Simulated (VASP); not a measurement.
TiN, 2 atoms in the cell. The structure is cubic, space group Fm-3m (No. 225). Conventional cell: a = 4.238 Å, b = 4.238 Å, c = 4.238 Å, α = 90.00°, β = 90.00°, γ = 90.00°. Ti (site symmetry m-3m) has 6 N at 2.12 Å within 2.8 Å. Within 2.8 Å of N (site symmetry m-3m) lie 6 Ti at 2.12 Å. 

- Program: VASP 6.6.1
- Task: single point
- Functional: PBEsol
- Potentials or basis: VASP PAW PBE potentials, release 64 (Ti_sv, N)
- Cutoff: 600 eV
- k mesh: 6 × 6 × 6
- Occupations: fermi-dirac, width 0.1 eV
- Spin: no spin polarisation
- Dipole correction: no
- Further INCAR settings: ALGO = Normal; EDIFF = 1e-06; NBANDS = 16

Potentials or basis: VASP PAW PBE potentials, release 64 (Ti_sv, N).

Run with:

```console
$ cat potpaw_PBE.64/Ti_sv/POTCAR potpaw_PBE.64/N/POTCAR > POTCAR
$ mpirun -np 1 vasp_std > vasp.out
```

Hardware: 1 thread of Intel Xeon 8259CL, on a shared host.

Question: Estimate the wall time of this run.

Answer: It took 18 s on 1 thread of Intel Xeon 8259CL (shared host), peak memory 0.11 GiB. Counts: scf iterations 15, k points 16.
